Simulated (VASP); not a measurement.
# Ta2PtS4 (P4mm) in VASP: further runs

The runs below take Ta2PtS4 through single point, with PBE.

Program: VASP 6.6.1. These are calculated values, not measurements. Logs are shortened: lines on timing, memory, paths and dates and some standing lists are left out, and cuts for length are marked.

### 1 The cell of the first run

It takes space group P4mm (No. 99, tetragonal). The conventional cell has a = 5.380 Å, b = 5.380 Å, c = 4.754 Å, α = 90.00°, β = 90.00°, γ = 90.00°. Ta (site symmetry 2mm) has 2 S at 1.85 Å within 2.5 Å. Pt (site symmetry 4mm) has 4 S at 2.19 Å within 2.9 Å. Within 2.5 Å of S (site symmetry m) lie 1 Ta at 1.85 Å and 3 S at 2.17 to 2.31 Å and 1 Pt at 2.19 Å.

The cell was generated, and may not be a known phase.

### 2 Single point, PBE

Contents of INCAR:

```
PREC = Accurate
ENCUT = 520
EDIFF = 1E-7
ISMEAR = 0
SIGMA = 0.1
LREAL = False
LASPH = True
NELM = 60
ALGO = Normal
ISIF = 2
LWAVE = False
LCHARG = True
GGA = PE
LELF = True
LVHAR = True
NBANDS = 37
```

Contents of KPOINTS:

```
Automatic mesh
0
Gamma
  4 4 4
```

Contents of POSCAR:

```
Ta2PtS4
1.0
    5.3797907300      0.0000000000      0.0000000000
    0.0000000000      5.3797907300      0.0000000000
    0.0000000000      0.0000000000      4.7539308600
Ta Pt S
2 1 4
Direct
    0.5000000000      0.0000000000      0.3355226400
    0.0000000000      0.5000000000      0.3355226400
    0.5000000000      0.5000000000      0.9690287000
    0.7850516700      0.5000000000      0.6401021500
    0.2149483300      0.5000000000      0.6401021500
    0.5000000000      0.7850516700      0.6401021500
    0.5000000000      0.2149483300      0.6401021500
```

Potentials or basis: VASP PAW PBE potentials, release 64 (Ta_pv, Pt, S).

The run is started by

```
$ cat potpaw_PBE.64/Ta_pv/POTCAR potpaw_PBE.64/Pt/POTCAR potpaw_PBE.64/S/POTCAR > POTCAR
$ mpirun -np 1 vasp_std > vasp.out
```

OUTCAR:

```text
PREC = Accurate
   ENCUT = 520
   EDIFF = 1E-7
   ISMEAR = 0
   LREAL = False
   LASPH = True
   NELM = 60
   ISIF = 2
   GGA = PE

 ion  position               nearest neighbor table
   1  0.500  0.000  0.336-   6 1.85   7 1.85   3 3.20   3 3.20
   2  0.000  0.500  0.336-   4 1.85   5 1.85   3 3.20   3 3.20
   3  0.500  0.500  0.969-   4 2.19   5 2.19   6 2.19   7 2.19   1 3.20   2 3.20   1 3.20   2 3.20

   4  0.785  0.500  0.640-   2 1.85   6 2.17   7 2.17   3 2.19   5 2.31
   5  0.215  0.500  0.640-   2 1.85   6 2.17   7 2.17   3 2.19   4 2.31
   6  0.500  0.785  0.640-   1 1.85   4 2.17   5 2.17   3 2.19   7 2.31
   7  0.500  0.215  0.640-   1 1.85   4 2.17   5 2.17   3 2.19   6 2.31

  LATTYP: Found a simple tetragonal cell.
 ALAT       =     5.3797907300
 C/A-ratio  =     0.8836646440

  Lattice vectors:

 A1 = (   5.3797907300,   0.0000000000,   0.0000000000)
 A2 = (   0.0000000000,   5.3797907300,   0.0000000000)
 A3 = (   0.0000000000,   0.0000000000,   4.7539308600)

Analysis of symmetry for initial positions (statically):
=====================================================================
 Subroutine PRICEL returns:
 Original cell was already a primitive cell.

 Routine SETGRP: Setting up the symmetry group for a
 simple tetragonal supercell.

 Subroutine GETGRP returns: Found  8 space group operations
 (whereof  8 operations were pure point group operations)
 out of a pool of 16 trial point group operations.

The static configuration has the point symmetry C_4v.

Analysis of symmetry for dynamics (positions and initial velocities):
=====================================================================
 Subroutine PRICEL returns:
 Original cell was already a primitive cell.

 Routine SETGRP: Setting up the symmetry group for a
 simple tetragonal supercell.

 Subroutine GETGRP returns: Found  8 space group operations
 (whereof  8 operations were pure point group operations)
 out of a pool of 16 trial point group operations.

The dynamic configuration has the point symmetry C_4v.

 Subroutine INISYM returns: Found  8 space group operations
 (whereof  8 operations are pure point group operations),
 and found     1 'primitive' translations

----------------------------------------------------------------------------------------

                                     Primitive cell

  volume of cell :     137.5890

  direct lattice vectors                    reciprocal lattice vectors
     5.379790730  0.000000000  0.000000000     0.185880836  0.000000000  0.000000000
     0.000000000  5.379790730  0.000000000     0.000000000  0.185880836  0.000000000
     0.000000000  0.000000000  4.753930860     0.000000000  0.000000000  0.210352239

  length of vectors
     5.379790730  5.379790730  4.753930860     0.185880836  0.185880836  0.210352239

  position of ions in fractional coordinates (direct lattice)
     0.500000000  0.000000000  0.335522640
     0.000000000  0.500000000  0.335522640
     0.500000000  0.500000000  0.969028700
     0.785051670  0.500000000  0.640102150
     0.214948330  0.500000000  0.640102150
     0.500000000  0.785051670  0.640102150
     0.500000000  0.214948330  0.640102150

  ion indices of the primitive-cell ions
   primitive index   ion index
                 1           1
                 2           2
                 3           3
                 4           4
                 5           5
                 6           6
                 7           7

----------------------------------------------------------------------------------------

 KPOINTS: Automatic mesh

Automatic generation of k-mesh.
 Grid dimensions read from file:
 generate k-points for:    4    4    4

 Generating k-lattice:

  Cartesian coordinates                     Fractional coordinates (reciprocal lattice)
     0.046470209  0.000000000  0.000000000     0.250000000  0.000000000  0.000000000
     0.000000000  0.046470209  0.000000000     0.000000000  0.250000000  0.000000000
     0.000000000  0.000000000  0.052588060     0.000000000  0.000000000  0.250000000

  Length of vectors
     0.046470209  0.046470209  0.052588060

  Shift w.r.t. Gamma in fractional coordinates (k-lattice)
     0.000000000  0.000000000  0.000000000

 Subroutine IBZKPT returns following result:
 ===========================================

 Found     18 irreducible k-points:

 Following reciprocal coordinates:
            Coordinates               Weight
  0.000000  0.000000  0.000000      1.000000
  0.250000  0.000000  0.000000      4.000000
  0.500000  0.000000  0.000000      2.000000
  0.250000  0.250000  0.000000      4.000000
  0.500000  0.250000  0.000000      4.000000
  0.500000  0.500000  0.000000      1.000000
[... 10 lines left out ...]
  0.500000  0.250000  0.500000      4.000000
  0.500000  0.500000  0.500000      1.000000
   k-points           NKPTS =     18   k-points in BZ     NKDIM =     18   number of bands    NBANDS=     37
   number of dos      NEDOS =    301   number of ions     NIONS =      7
   total plane-waves  NPLWV =  57600
   dimension x,y,z NGX =    40 NGY =   40 NGZ =   36
   dimension x,y,z NGXF=    80 NGYF=   80 NGZF=   72
   ions per type =               2   1   4
   NGX,Y,Z   is equivalent  to a cutoff of  12.36, 12.36, 12.59 a.u.
   NGXF,Y,Z  is equivalent  to a cutoff of  24.72, 24.72, 25.18 a.u.
 SYSTEM =  unknown system
   PREC   = accura    normal or accurate (medium, high low for compatibility)
   ISTART =      0    job   : 0-new  1-cont  2-samecut
   ICHARG =      2    charge: 1-file 2-atom 10-const
   ISPIN  =      1    spin polarized calculation?
   LNONCOLLINEAR =      F non collinear calculations
   LSORBIT =      F    spin-orbit coupling
   LASPH  =      T    aspherical Exc in radial PAW
   ENCUT  =  520.0 eV  38.22 Ry    6.18 a.u.  10.00 10.00  8.84*2*pi/ulx,y,z
   NELM   =     60;   NELMIN=  2; NELMDL= -5     # of ELM steps
   EDIFF  = 0.1E-06   stopping-criterion for ELM
   LREAL  =      F    real-space projection
   EDIFFG = 0.1E-05   stopping-criterion for IOM
   NSW    =      0    number of steps for IOM
   IBRION =     -1    ionic relax: 0-MD 1-quasi-New 2-CG
   NFREE  =      0    steps in history (QN), initial steepest desc. (CG)
   ISIF   =      2    stress and relaxation
   ISYM   =      2    0-nonsym 1-usesym 2-fastsym
   POTIM  = 0.5000    time-step for ionic-motion
   TEBEG  =    0.0;   TEEND  =   0.0 temperature during run
   PSTRESS=    0.0 pullay stress
   NELECT =      56.0000    total number of electrons
   NUPDOWN=      -1.0000    fix difference up-down
   EMIN   =  10.00;   EMAX   =-10.00  energy-range for DOS
   EFERMI =   0.00;   METHOD = LEGACY
   ISMEAR =     0;   SIGMA  =   0.10  broadening in eV -4-tet -1-fermi 0-gaus
   EFERMI_NEDOS =   21; number of points for ismear=-14 and -15
   IALGO  =     38    algorithm
   IMIX   =      4    mixing-type and parameters
     AMIX     =   0.40;   BMIX     =  1.00
     AMIX_MAG =   1.60;   BMIX_MAG =  1.00
  volume/ion in A,a.u.               =      19.66       132.64
  Fermi-wavevector in a.u.,A,eV,Ry     =   1.213230  2.292671 20.026767  1.471926
  Thomas-Fermi vector in A             =   2.348688
   LORBIT       =      0    0 simple, 1 ext, 2 COOP (PROOUT), +10 PAW based schemes
   GGA     = PE    functional components
   LHFCALC =     F    Hartree Fock is set to
   AEXX    =    0.0000 exact exchange contribution
   IVDW    =     0    specifies the selected vdW correction
   LEPSILON=     F    determine dielectric tensor
   LRPA    =     F    only Hartree local field effects (RPA)
 non-spin polarized calculation
 Gauss-broadening in eV      SIGMA  =   0.10
  energy-cutoff  :      520.00
  volume of cell :      137.59
 maximum number of plane-waves:      3732
   NGX = 21   NGY = 21   NGZ = 17

 number of electron      55.9999998 magnetization

 Free energy of the ion-electron system (eV)
  ---------------------------------------------------
  ext. energy  EPLUGINS =         0.00000000
  ---------------------------------------------------
  free energy    TOTEN  =       -23.14051245 eV

  energy without entropy =      -23.10370021  energy(sigma->0) =      -23.12210633

 E-fermi :   6.1958     XC(G=0): -10.1594

 val. band max:        6.1929985356   @ k =   0.5000   0.0000   0.5000
 cond. band min:       6.2062428102   @ k =   0.5000   0.0000   0.0000
 fundamental gap:      0.0132442745
 Fermi energy:         6.1958324077

 k-point     1 :       0.0000    0.0000    0.0000
  band No.  band energies     occupation
      1     -29.2367      2.00000
      2     -29.2185      2.00000
      3     -28.7556      2.00000
      4     -28.7556      2.00000
      5     -27.9848      2.00000
      6     -27.9848      2.00000
[... 29 lines left out ...]
     36      10.4454      0.00000
     37      10.4454      0.00000

 k-point     2 :       0.2500    0.0000    0.0000
  band No.  band energies     occupation
      1     -29.2340      2.00000
      2     -29.2211      2.00000
      3     -28.7561      2.00000
      4     -28.7553      2.00000
      5     -27.9853      2.00000
      6     -27.9851      2.00000
[... 29 lines left out ...]
     36       9.6602      0.00000
     37      10.8302      0.00000

 k-point     3 :       0.5000    0.0000    0.0000
  band No.  band energies     occupation
      1     -29.2277      2.00000
      2     -29.2273      2.00000
      3     -28.7565      2.00000
      4     -28.7550      2.00000
      5     -27.9858      2.00000
      6     -27.9855      2.00000
[... 29 lines left out ...]
     36       9.5135      0.00000
     37       9.7295      0.00000
[... 521 lines left out ...]
 k-point    17 :       0.5000    0.2500    0.5000
  band No.  band energies     occupation
      1     -29.2340      2.00000
      2     -29.2336      2.00000
      3     -28.7788      2.00000
      4     -28.7314      2.00000
      5     -28.0022      2.00000
      6     -27.9686      2.00000
[... 29 lines left out ...]
     36       9.8016      0.00000
     37      10.7069      0.00000

 k-point    18 :       0.5000    0.5000    0.5000
  band No.  band energies     occupation
      1     -29.2336      2.00000
      2     -29.2336      2.00000
      3     -28.7889      2.00000
      4     -28.7218      2.00000
      5     -28.0092      2.00000
      6     -27.9616      2.00000
[... 29 lines left out ...]
     36      10.0796      0.00000
     37      10.5748      0.00000

------------------------ aborting loop because EDIFF is reached ----------------------------------------

  FORCE on cell =-STRESS in cart. coord.  units (eV):
  Direction    XX          YY          ZZ          XY          YZ          ZX
  --------------------------------------------------------------------------------------
  -------------------------------------------------------------------------------------
  Total       52.5581163     52.5581163     88.0629446      0.0000000     -0.0000000      0.0000000
  in kB      612.0215976    612.0215976   1025.4633888      0.0000000     -0.0000000      0.0000000
  external PRESSURE =     749.8355280 kB  Pullay stress =       0.0000000 kB

 VOLUME and BASIS-vectors are now :
 -----------------------------------------------------------------------------
  energy-cutoff  :      520.00
  volume of cell :      137.59
      direct lattice vectors                 reciprocal lattice vectors
     5.379790730  0.000000000  0.000000000     0.185880836  0.000000000  0.000000000
     0.000000000  5.379790730  0.000000000     0.000000000  0.185880836  0.000000000
     0.000000000  0.000000000  4.753930860     0.000000000  0.000000000  0.210352239

 POSITION                                       TOTAL-FORCE (eV/Angst)
 -----------------------------------------------------------------------------------
      2.68990      0.00000      1.59505         0.000000      0.000000    -25.103997
      0.00000      2.68990      1.59505         0.000000      0.000000    -25.103997
      2.68990      2.68990      4.60670         0.000000      0.000000     10.913564
      4.22341      2.68990      3.04300        -5.565316     -0.000000      9.823608
      1.15638      2.68990      3.04300         5.565316     -0.000000      9.823608
      2.68990      4.22341      3.04300         0.000000     -5.565316      9.823608
      2.68990      1.15638      3.04300         0.000000      5.565316      9.823608
 -----------------------------------------------------------------------------------
    total drift:                               -0.000000     -0.000000      0.000563

  FREE ENERGIE OF THE ION-ELECTRON SYSTEM (eV)
  ---------------------------------------------------
  free  energy   TOTEN  =       -23.1405124538 eV

  energy  without entropy=      -23.1037002073  energy(sigma->0) =      -23.12210633
```

Run time: 2.9 min. Hardware: 1 thread of Intel Xeon 8259CL, shared host; peak memory 0.28 GiB.

What came out:

```yaml
Free_energy: -23.1405 eV
Pressure: 75.0 GPa
Largest_force: 25.104 eV/Å
Band_gap_on_the_k_mesh: zero (bands 28 and 29 overlap by 0.46 eV)
```

Forces in eV/Å, atoms in the order of the input:
```
Ta    0.000   0.000 -25.104
Ta    0.000   0.000 -25.104
Pt    0.000   0.000  10.914
S    -5.565   0.000   9.824
S     5.565   0.000   9.824
S     0.000  -5.565   9.824
S     0.000   5.565   9.824
```

Caveat: the stress differs along the axes, from 61 to 103 GPa; spin-orbit coupling is left out, which moves the levels of the heavy elements; forces of over 1 eV/Å act on the atoms, so gaps and moduli don't describe the material at rest.

(Continued in part 2 of 2.)
